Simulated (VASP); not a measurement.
# BN in VASP: single point with LDA

Aim: the single point of BN with LDA.

All numbers are computed with VASP 6.6.1; they aren't measurements. Logs are shortened: lines on timing, memory, paths and dates and some standing lists are left out, and cuts for length are marked.

**1. The cell of the first run**

The cell holds a slab with vacuum, 2 atoms: a = 2.397 Å, b = 2.397 Å, c = 28.000 Å, α = 90.00°, β = 90.00°, γ = 120.00°.

**2. Single point, LDA**

The input, INCAR:

```
SYSTEM = BN
ALGO = Normal ; DIPOL = 0.5 0.5 0.500
EDIFF = 1E-6 ; ENCUT = 520
GGA_COMPAT = .FALSE. ; IDIPOL = 3
ISIF = 2 ; ISMEAR = 0
LASPH = .TRUE. ; LCHARG = .TRUE.
LDIPOL = .TRUE. ; LELF = .TRUE.
LREAL = .FALSE. ; LVACPOTAV = .TRUE.
LVHAR = .TRUE. ; LWAVE = .FALSE.
NBANDS = 11 ; NELM = 120
NELMDL = -8 ; PREC = Accurate
SIGMA = 0.02
```

The input, KPOINTS:

```
k-points
0
G
  12 12 1
  0 0 0
```

The input, POSCAR:

```
BN
1.0
    2.3970000000      0.0000000000      0.0000000000
   -1.1985000000      2.0758628929      0.0000000000
    0.0000000000      0.0000000000     28.0000000000
B N
1 1
Direct
    0.3333333333      0.6666666667      0.5000000000
    0.6666666667      0.3333333333      0.5000000000
```

Potentials or basis: VASP PAW LDA potentials, release 64 (B, N).

Launch:

```
$ cat potpaw_LDA.64/B/POTCAR potpaw_LDA.64/N/POTCAR > POTCAR
$ mpirun -np 1 vasp_std > vasp.out
```

OUTCAR:

```text
SYSTEM = BN
   EDIFF = 1E-6
   ENCUT = 520
   ISIF = 2
   ISMEAR = 0
   LASPH = .TRUE.
   LREAL = .FALSE.
   NELM = 120
   NELMDL = -8
   PREC = Accurate

 ion  position               nearest neighbor table
   1  0.333  0.667  0.500-   2 1.38   2 1.38   2 1.38
   2  0.667  0.333  0.500-   1 1.38   1 1.38   1 1.38

  LATTYP: Found a hexagonal cell.
 ALAT       =     2.3970000000
 C/A-ratio  =    11.6812682520

  Lattice vectors:

 A1 = (   2.3970000000,   0.0000000000,   0.0000000000)
 A2 = (  -1.1985000000,   2.0758628929,   0.0000000000)
 A3 = (   0.0000000000,   0.0000000000,  28.0000000000)

Analysis of symmetry for initial positions (statically):
=====================================================================
 Subroutine PRICEL returns:
 Original cell was already a primitive cell.

 Routine SETGRP: Setting up the symmetry group for a
 hexagonal supercell.

 Subroutine GETGRP returns: Found 12 space group operations
 (whereof 12 operations were pure point group operations)
 out of a pool of 24 trial point group operations.

The static configuration has the point symmetry D_3h.

Analysis of symmetry for dynamics (positions and initial velocities):
=====================================================================
 Subroutine PRICEL returns:
 Original cell was already a primitive cell.

 Routine SETGRP: Setting up the symmetry group for a
 hexagonal supercell.

 Subroutine GETGRP returns: Found 12 space group operations
 (whereof 12 operations were pure point group operations)
 out of a pool of 24 trial point group operations.

The dynamic configuration has the point symmetry D_3h.

 Subroutine INISYM returns: Found 12 space group operations
 (whereof 12 operations are pure point group operations),
 and found     1 'primitive' translations

----------------------------------------------------------------------------------------

                                     Primitive cell

  volume of cell :     139.3236

  direct lattice vectors                    reciprocal lattice vectors
     2.397000000  0.000000000  0.000000000     0.417188152  0.240863692  0.000000000
    -1.198500000  2.075862893  0.000000000     0.000000000  0.481727384  0.000000000
     0.000000000  0.000000000 28.000000000     0.000000000  0.000000000  0.035714286

  length of vectors
     2.397000000  2.397000000 28.000000000     0.481727384  0.481727384  0.035714286

  position of ions in fractional coordinates (direct lattice)
     0.333333333  0.666666667  0.500000000
     0.666666667  0.333333333  0.500000000

  ion indices of the primitive-cell ions
   primitive index   ion index
                 1           1
                 2           2

----------------------------------------------------------------------------------------

 KPOINTS: k-points

Automatic generation of k-mesh.
 Grid dimensions read from file:
 generate k-points for:   12   12    1

 Generating k-lattice:

  Cartesian coordinates                     Fractional coordinates (reciprocal lattice)
     0.034765679  0.020071974  0.000000000     0.083333333  0.000000000  0.000000000
     0.000000000  0.040143949  0.000000000     0.000000000  0.083333333  0.000000000
     0.000000000  0.000000000  0.035714286     0.000000000  0.000000000  1.000000000

  Length of vectors
     0.040143949  0.040143949  0.035714286

  Shift w.r.t. Gamma in fractional coordinates (k-lattice)
     0.000000000  0.000000000  0.000000000

 Subroutine IBZKPT returns following result:
 ===========================================

 Found     19 irreducible k-points:

 Following reciprocal coordinates:
            Coordinates               Weight
  0.000000  0.000000  0.000000      1.000000
  0.083333  0.000000  0.000000      6.000000
  0.166667  0.000000  0.000000      6.000000
  0.250000  0.000000  0.000000      6.000000
  0.333333 -0.000000  0.000000      6.000000
  0.416667  0.000000  0.000000      6.000000
[... 11 lines left out ...]
  0.333333  0.250000  0.000000     12.000000
  0.333333  0.333333  0.000000      2.000000
   k-points           NKPTS =     19   k-points in BZ     NKDIM =     19   number of bands    NBANDS=     11
   number of dos      NEDOS =    301   number of ions     NIONS =      2
   total plane-waves  NPLWV =  68040
   dimension x,y,z NGX =    18 NGY =   18 NGZ =  210
   dimension x,y,z NGXF=    36 NGYF=   36 NGZF=  420
   ions per type =               1   1
   NGX,Y,Z   is equivalent  to a cutoff of  12.48, 12.48, 12.47 a.u.
   NGXF,Y,Z  is equivalent  to a cutoff of  24.97, 24.97, 24.94 a.u.
 SYSTEM =  BN
   PREC   = accura    normal or accurate (medium, high low for compatibility)
   ISTART =      0    job   : 0-new  1-cont  2-samecut
   ICHARG =      2    charge: 1-file 2-atom 10-const
   ISPIN  =      1    spin polarized calculation?
   LNONCOLLINEAR =      F non collinear calculations
   LSORBIT =      F    spin-orbit coupling
   LASPH  =      T    aspherical Exc in radial PAW
   ENCUT  =  520.0 eV  38.22 Ry    6.18 a.u.   4.46  4.46 52.06*2*pi/ulx,y,z
   NELM   =    120;   NELMIN=  2; NELMDL= -8     # of ELM steps
   EDIFF  = 0.1E-05   stopping-criterion for ELM
   LREAL  =      F    real-space projection
   EDIFFG = 0.1E-04   stopping-criterion for IOM
   NSW    =      0    number of steps for IOM
   IBRION =     -1    ionic relax: 0-MD 1-quasi-New 2-CG
   NFREE  =      0    steps in history (QN), initial steepest desc. (CG)
   ISIF   =      2    stress and relaxation
   ISYM   =      2    0-nonsym 1-usesym 2-fastsym
   POTIM  = 0.5000    time-step for ionic-motion
   TEBEG  =    0.0;   TEEND  =   0.0 temperature during run
   PSTRESS=    0.0 pullay stress
   NELECT =       8.0000    total number of electrons
   NUPDOWN=      -1.0000    fix difference up-down
   EMIN   =  10.00;   EMAX   =-10.00  energy-range for DOS
   EFERMI =   0.00;   METHOD = LEGACY
   ISMEAR =     0;   SIGMA  =   0.02  broadening in eV -4-tet -1-fermi 0-gaus
   EFERMI_NEDOS =   21; number of points for ismear=-14 and -15
   IALGO  =     38    algorithm
   IMIX   =      4    mixing-type and parameters
     AMIX     =   0.40;   BMIX     =  1.00
     AMIX_MAG =   1.60;   BMIX_MAG =  1.00
  volume/ion in A,a.u.               =      69.66       470.10
  Fermi-wavevector in a.u.,A,eV,Ry     =   0.631582  1.193517  5.427311  0.398896
  Thomas-Fermi vector in A             =   1.694606
   LORBIT       =      0    0 simple, 1 ext, 2 COOP (PROOUT), +10 PAW based schemes
   GGA     = CA    functional components
   LHFCALC =     F    Hartree Fock is set to
   AEXX    =    0.0000 exact exchange contribution
   IVDW    =     0    specifies the selected vdW correction
   LEPSILON=     F    determine dielectric tensor
   LRPA    =     F    only Hartree local field effects (RPA)
 non-spin polarized calculation
 Gauss-broadening in eV      SIGMA  =   0.02
  energy-cutoff  :      520.00
  volume of cell :      139.32
 maximum number of plane-waves:      3819
 NGX is ok and might be reduce to    18
   NGX =  9   NGY =  9   NGZ =105

 number of electron       8.0000003 magnetization

 dipolmoment           0.000000      0.000000     -0.000000 electrons x Angstroem

 Free energy of the ion-electron system (eV)
  ---------------------------------------------------
  ext. energy  EPLUGINS =         0.00000000
  ---------------------------------------------------
  free energy    TOTEN  =       -19.04748277 eV

  energy without entropy =      -19.04748277  energy(sigma->0) =      -19.04748277

 E-fermi :  -4.6947     XC(G=0):  -1.5987

 val. band max:       -4.8774049598   @ k =   0.3333   0.3333   0.0000
 cond. band min:      -0.2309340511   @ k =   0.0000   0.0000   0.0000
 fundamental gap:      4.6464709087
 Fermi energy:        -4.6947219791

 k-point     1 :       0.0000    0.0000    0.0000
  band No.  band energies     occupation
      1     -23.1369      2.00000
      2     -10.9170      2.00000
      3      -6.0684      2.00000
      4      -6.0684      2.00000
      5      -0.2309      0.00000
      6       0.8010      0.00000
      7       1.0457      0.00000
      8       1.4202      0.00000
      9       1.6448      0.00000
     10       2.3929      0.00000
     11       2.7219      0.00000

 k-point     2 :       0.0833    0.0000    0.0000
  band No.  band energies     occupation
      1     -22.9907      2.00000
      2     -10.7158      2.00000
      3      -6.6509      2.00000
      4      -6.3663      2.00000
      5       0.0135      0.00000
      6       1.0345      0.00000
      7       1.2881      0.00000
      8       1.6589      0.00000
      9       1.8873      0.00000
     10       2.6279      0.00000
     11       2.9643      0.00000

 k-point     3 :       0.1667    0.0000    0.0000
  band No.  band energies     occupation
      1     -22.5586      2.00000
      2     -10.1203      2.00000
      3      -8.1389      2.00000
      4      -7.0862      2.00000
      5       0.7267      0.00000
      6       1.7254      0.00000
      7       2.0150      0.00000
      8       2.3715      0.00000
      9       2.6120      0.00000
     10       3.3240      0.00000
     11       3.6862      0.00000

 k-point     4 :       0.2500    0.0000    0.0000
  band No.  band energies     occupation
      1     -21.8656      2.00000
      2     -10.0531      2.00000
      3      -9.1606      2.00000
      4      -7.9134      2.00000
      5       1.8840      0.00000
      6       2.7821      0.00000
      7       3.2257      0.00000
      8       3.5269      0.00000
      9       3.8146      0.00000
     10       4.3596      0.00000
     11       4.8757      0.00000

 k-point     5 :       0.3333   -0.0000    0.0000
  band No.  band energies     occupation
      1     -20.9772      2.00000
      2     -11.9919      2.00000
      3      -8.6194      2.00000
      4      -7.9153      2.00000
      5       2.6413      0.00000
      6       3.4560      0.00000
      7       4.8594      0.00000
      8       4.9193      0.00000
      9       5.3783      0.00000
     10       5.4814      0.00000
     11       6.3764      0.00000
[... 141 lines left out ...]
 k-point    16 :       0.4167    0.1667    0.0000
  band No.  band energies     occupation
      1     -19.3319      2.00000
      2     -14.0081      2.00000
      3     -10.5933      2.00000
      4      -5.5179      2.00000
      5       0.1162      0.00000
      6       7.8377      0.00000
      7       8.7833      0.00000
      8       8.7971      0.00000
      9       9.8952      0.00000
     10      10.2440      0.00000
     11      10.4897      0.00000

 k-point    17 :       0.2500    0.2500    0.0000
  band No.  band energies     occupation
      1     -19.7843      2.00000
      2     -12.9436      2.00000
      3     -10.9665      2.00000
      4      -6.2171      2.00000
      5       1.2183      0.00000
      6       6.0231      0.00000
      7       7.1482      0.00000
      8       7.5846      0.00000
      9       7.8892      0.00000
     10       8.1453      0.00000
     11       8.7321      0.00000

 k-point    18 :       0.3333    0.2500    0.0000
  band No.  band energies     occupation
      1     -19.1527      2.00000
      2     -13.6449      2.00000
      3     -11.5540      2.00000
      4      -5.2660      2.00000
      5       0.2483      0.00000
      6       8.0139      0.00000
      7       8.1266      0.00000
      8       9.9702      0.00000
      9      10.0436      0.00000
     10      10.0708      0.00000
     11      10.5432      0.00000

 k-point    19 :       0.3333    0.3333    0.0000
  band No.  band energies     occupation
      1     -18.9019      2.00000
      2     -13.6430      2.00000
      3     -12.0942      2.00000
      4      -4.8774      2.00000
      5      -0.0033      0.00000
      6       7.6572      0.00000
      7       9.4828      0.00000
      8      10.4329      0.00000
      9      11.1070      0.00000
     10      12.1095      0.00000
     11      12.6645      0.00000

------------------------ aborting loop because EDIFF is reached ----------------------------------------

  FORCE on cell =-STRESS in cart. coord.  units (eV):
  Direction    XX          YY          ZZ          XY          YZ          ZX
  --------------------------------------------------------------------------------------
  -------------------------------------------------------------------------------------
  Total        5.1083100      5.1083100     -0.0209125      0.0000000     -0.0000000     -0.0000000
  in kB       58.7439430     58.7439430     -0.2404873      0.0000000     -0.0000000     -0.0000000
  external PRESSURE =      39.0824662 kB  Pullay stress =       0.0000000 kB

 VOLUME and BASIS-vectors are now :
 -----------------------------------------------------------------------------
  energy-cutoff  :      520.00
  volume of cell :      139.32
      direct lattice vectors                 reciprocal lattice vectors
     2.397000000  0.000000000  0.000000000     0.417188152  0.240863692  0.000000000
    -1.198500000  2.075862893  0.000000000     0.000000000  0.481727384  0.000000000
     0.000000000  0.000000000 28.000000000     0.000000000  0.000000000  0.035714286

 POSITION                                       TOTAL-FORCE (eV/Angst)
 -----------------------------------------------------------------------------------
     -0.00000      1.38391     14.00000         0.000000      0.000000      0.000000
      1.19850      0.69195     14.00000        -0.000000      0.000000      0.000000
 -----------------------------------------------------------------------------------
    total drift:                                0.000000     -0.000000      0.000000

  FREE ENERGIE OF THE ION-ELECTRON SYSTEM (eV)
  ---------------------------------------------------
  free  energy   TOTEN  =       -19.0474827683 eV

  energy  without entropy=      -19.0474827683  energy(sigma->0) =      -19.04748277

 vacuum level on the upper side and lower side of the slab         1.034         1.034
```

It took 51 s on 1 thread of Intel Xeon Platinum 8488C (Sapphire Rapids), shared host; peak memory 0.2 GiB.

Results:

```yaml
Free_energy: -19.0475 eV
Band_gap_on_the_k_mesh: 4.65 eV (least direct gap 4.87 eV)
```
